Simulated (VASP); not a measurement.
# GaSe (P6_3/mmc) in VASP: further runs, part 2 of 2

VASP 6.6.1. Earlier steps stand in the parts before.

### 3 Single point, r2SCAN

This run uses another cell than the first one, of 25.70 Å³/atom.

Input file POSCAR:

```
GaSe
1.0
    3.7718401618      0.0000000029      0.0000000000
   -1.8859200834      3.2665093977      0.0000000000
    0.0000000000      0.0000000000     16.6868214269
Ga Se
4 4
Direct
    0.3333333333      0.6666666667      0.1769065972
    0.6666666667      0.3333333333      0.6769065972
    0.6666666667      0.3333333333      0.8230934028
    0.3333333333      0.6666666667      0.3230934028
    0.3333333333      0.6666666667      0.6078106490
    0.6666666667      0.3333333333      0.1078106490
    0.6666666667      0.3333333333      0.3921893510
    0.3333333333      0.6666666667      0.8921893510
```

Input file INCAR.step1:

```
SYSTEM = GaSe
  PREC = Accurate
  ENCUT = 550
  ISMEAR = 0
  SIGMA = 0.02
  LREAL = .FALSE.
  LASPH = .TRUE.
  NELM = 120
  NBANDS = 48
  GGA = PE
  ALGO = Normal
  EDIFF = 1E-5
  LWAVE = .TRUE.
  LCHARG = .FALSE.
  GGA_COMPAT = .FALSE.
```

Input file INCAR.step2:

```
SYSTEM = GaSe
  PREC = Accurate
  ENCUT = 550
  EDIFF = 1E-6
  ISMEAR = 0
  SIGMA = 0.02
  LREAL = .FALSE.
  LASPH = .TRUE.
  NELM = 120
  ALGO = Normal
  ISIF = 2
  LWAVE = .FALSE.
  LCHARG = .TRUE.
  METAGGA = R2SCAN
  LMIXTAU = .TRUE.
  LELF = .TRUE.
  LVHAR = .TRUE.
  NBANDS = 48
  ISTART = 1
  GGA_COMPAT = .FALSE.
```

Input file KPOINTS:

```
regular mesh
0
G
  9 9 2
  0 0 0
```

Potentials or basis: VASP PAW PBE potentials, release 64 (Ga_d, Se).

Command:

```
$ cat potpaw_PBE.64/Ga_d/POTCAR potpaw_PBE.64/Se/POTCAR > POTCAR
$ cp INCAR.step1 INCAR
$ mpirun -np 1 vasp_std > vasp.out
$ cp INCAR.step2 INCAR
$ mpirun -np 1 vasp_std > vasp.out
```

OUTCAR:

```text
SYSTEM = GaSe
   PREC = Accurate
   ENCUT = 550
   EDIFF = 1E-6
   ISMEAR = 0
   LREAL = .FALSE.
   LASPH = .TRUE.
   NELM = 120
   ISIF = 2
   METAGGA = R2SCAN
   ISTART = 1

 ion  position               nearest neighbor table
   1  0.333  0.667  0.177-   4 2.44   6 2.46   6 2.46   6 2.46
   2  0.667  0.333  0.677-   3 2.44   5 2.46   5 2.46   5 2.46
   3  0.667  0.333  0.823-   2 2.44   8 2.46   8 2.46   8 2.46
   4  0.333  0.667  0.323-   1 2.44   7 2.46   7 2.46   7 2.46
   5  0.333  0.667  0.608-   2 2.46   2 2.46   2 2.46
   6  0.667  0.333  0.108-   1 2.46   1 2.46   1 2.46
   7  0.667  0.333  0.392-   4 2.46   4 2.46   4 2.46
   8  0.333  0.667  0.892-   3 2.46   3 2.46   3 2.46

  LATTYP: Found a hexagonal cell.
 ALAT       =     3.7718401618
 C/A-ratio  =     4.4240531706

  Lattice vectors:

 A1 = (   3.7718401618,   0.0000000029,   0.0000000000)
 A2 = (  -1.8859200834,   3.2665093977,   0.0000000000)
 A3 = (   0.0000000000,   0.0000000000,  16.6868214269)

Analysis of symmetry for initial positions (statically):
=====================================================================
 Subroutine PRICEL returns:
 Original cell was already a primitive cell.

 Routine SETGRP: Setting up the symmetry group for a
 hexagonal supercell.

 Subroutine GETGRP returns: Found 24 space group operations
 (whereof 12 operations were pure point group operations)
 out of a pool of 24 trial point group operations.

The static configuration has the point symmetry D_3d.
 The point group associated with its full space group is D_6h.

Analysis of symmetry for dynamics (positions and initial velocities):
=====================================================================
 Subroutine PRICEL returns:
 Original cell was already a primitive cell.

[... 141 lines left out ...]
  Fermi-wavevector in a.u.,A,eV,Ry     =   1.174922  2.220281 18.782054  1.380442
  Thomas-Fermi vector in A             =   2.311311
   LORBIT       =      0    0 simple, 1 ext, 2 COOP (PROOUT), +10 PAW based schemes
   METAGGA = R2SCAN    functional components
   LHFCALC =     F    Hartree Fock is set to
   AEXX    =    0.0000 exact exchange contribution
   IVDW    =     0    specifies the selected vdW correction
   LEPSILON=     F    determine dielectric tensor
   LRPA    =     F    only Hartree local field effects (RPA)
 non-spin polarized calculation
 Gauss-broadening in eV      SIGMA  =   0.02
  energy-cutoff  :      550.00
  volume of cell :      205.59
 maximum number of plane-waves:      6069
 NGX is ok and might be reduce to    30

 number of electron      75.9999999 magnetization

 Free energy of the ion-electron system (eV)
  ---------------------------------------------------
  ext. energy  EPLUGINS =         0.00000000
  ---------------------------------------------------
  free energy    TOTEN  =      -108.52995331 eV

  energy without entropy =     -108.52995331  energy(sigma->0) =     -108.52995331

 E-fermi :   2.6913     XC(G=0):  -9.5700

 val. band max:        2.5708319675   @ k =   0.0000   0.0000   0.0000
 cond. band min:       4.1427272456   @ k =   0.0000   0.0000   0.0000
 fundamental gap:      1.5718952781
 Fermi energy:         2.6912953072

 k-point     1 :       0.0000    0.0000    0.0000
  band No.  band energies     occupation
      1     -12.8815      2.00000
      2     -12.8809      2.00000
      3     -12.7528      2.00000
      4     -12.7528      2.00000
      5     -12.7527      2.00000
      6     -12.7527      2.00000
[... 1213 lines left out ...]
     47       9.2915      0.00000
     48       9.2915      0.00000

------------------------ aborting loop because EDIFF is reached ----------------------------------------

  FORCE on cell =-STRESS in cart. coord.  units (eV):
  Direction    XX          YY          ZZ          XY          YZ          ZX
  --------------------------------------------------------------------------------------
  -------------------------------------------------------------------------------------
  Total        0.1106870      0.1106870      0.0843582      0.0000000      0.0000000      0.0000000
  in kB        0.8625738      0.8625738      0.6573964      0.0000000      0.0000000      0.0000000
  external PRESSURE =       0.7941813 kB  Pullay stress =       0.0000000 kB

 VOLUME and BASIS-vectors are now :
 -----------------------------------------------------------------------------
  energy-cutoff  :      550.00
  volume of cell :      205.59
      direct lattice vectors                 reciprocal lattice vectors
     3.771840162  0.000000003  0.000000000     0.265122581  0.153068594  0.000000000
    -1.885920083  3.266509398  0.000000000    -0.000000000  0.306137187  0.000000000
     0.000000000  0.000000000 16.686821427     0.000000000  0.000000000  0.059927530

 POSITION                                       TOTAL-FORCE (eV/Angst)
 -----------------------------------------------------------------------------------
     -0.00000      2.17767      2.95201        -0.000000      0.000000      0.020942
      1.88592      1.08884     11.29542        -0.000000     -0.000000      0.020942
      1.88592      1.08884     13.73481         0.000000      0.000000     -0.020942
     -0.00000      2.17767      5.39140        -0.000000     -0.000000     -0.020942
     -0.00000      2.17767     10.14243         0.000000      0.000000     -0.020856
      1.88592      1.08884      1.79902        -0.000000      0.000000     -0.020856
      1.88592      1.08884      6.54439        -0.000000      0.000000      0.020856
     -0.00000      2.17767     14.88780         0.000000      0.000000      0.020856
 -----------------------------------------------------------------------------------
    total drift:                               -0.000000      0.000000      0.000000

  FREE ENERGIE OF THE ION-ELECTRON SYSTEM (eV)
  ---------------------------------------------------
  free  energy   TOTEN  =      -108.5299533078 eV

  energy  without entropy=     -108.5299533078  energy(sigma->0) =     -108.52995331
```

OUTCAR.step1:

```text
SYSTEM = GaSe
   PREC = Accurate
   ENCUT = 550
   ISMEAR = 0
   LREAL = .FALSE.
   LASPH = .TRUE.
   NELM = 120
[... 1468 lines left out ...]
      1.88592      1.08884      1.79902        -0.000000     -0.000000     -0.295786
      1.88592      1.08884      6.54439        -0.000000     -0.000000      0.295786
     -0.00000      2.17767     14.88780        -0.000000      0.000000      0.295786
 -----------------------------------------------------------------------------------
    total drift:                               -0.000000      0.000000      0.000000

  FREE ENERGIE OF THE ION-ELECTRON SYSTEM (eV)
  ---------------------------------------------------
  free  energy   TOTEN  =       -30.2871612668 eV

  energy  without entropy=      -30.2871612668  energy(sigma->0) =      -30.28716127
```

OSZICAR.step1:

```text
N       E                     dE             d eps       ncg     rms          rms(c)
DAV:   1     0.747666790838E+03    0.74767E+03   -0.35372E+04  2544   0.224E+03
DAV:   2     0.100991221305E+03   -0.64668E+03   -0.61851E+03  2432   0.638E+02
DAV:   3    -0.218619854446E+02   -0.12285E+03   -0.11843E+03  2720   0.182E+02
DAV:   4    -0.305363934324E+02   -0.86744E+01   -0.86018E+01  2880   0.503E+01
DAV:   5    -0.307915788961E+02   -0.25519E+00   -0.25488E+00  2704   0.865E+00    0.757E+00
DAV:   6    -0.303514102523E+02    0.44017E+00   -0.70602E-01  3312   0.124E+01    0.459E+00
DAV:   7    -0.302819278115E+02    0.69482E-01   -0.67178E-01  2552   0.386E+00    0.720E-01
DAV:   8    -0.302847084743E+02   -0.27807E-02   -0.99397E-02  2672   0.300E+00    0.429E-01
DAV:   9    -0.302868512074E+02   -0.21427E-02   -0.14274E-02  2656   0.107E+00    0.170E-01
DAV:  10    -0.302868996048E+02   -0.48397E-04   -0.25158E-03  2848   0.333E-01    0.750E-02
DAV:  11    -0.302871205214E+02   -0.22092E-03   -0.56082E-04  2696   0.109E-01    0.255E-02
DAV:  12    -0.302871543104E+02   -0.33789E-04   -0.81311E-05  2384   0.758E-02    0.253E-02
DAV:  13    -0.302871612668E+02   -0.69564E-05   -0.22591E-05  2024   0.293E-02
   1 F= -.30287161E+02 E0= -.30287161E+02  d E =-.164472E-27
```

It took 31 min on 1 thread of AMD EPYC 9755, shared host; peak memory 0.45 GiB.

What came out:

```
Free energy            : -108.5300 eV
Pressure               : 0.1 GPa
Largest force          : 0.021 eV/Å
Band gap on the k mesh : 1.57 eV
```

Forces in eV/Å, atoms in the order of the input:
```
Ga   0.000  0.000  0.021
Ga   0.000  0.000  0.021
Ga   0.000  0.000 -0.021
Ga   0.000  0.000 -0.021
Se   0.000  0.000 -0.021
Se   0.000  0.000 -0.021
Se   0.000  0.000  0.021
Se   0.000  0.000  0.021
```

Caveat: the PAW data sets were made with another functional, which shifts forces and pressure a little.
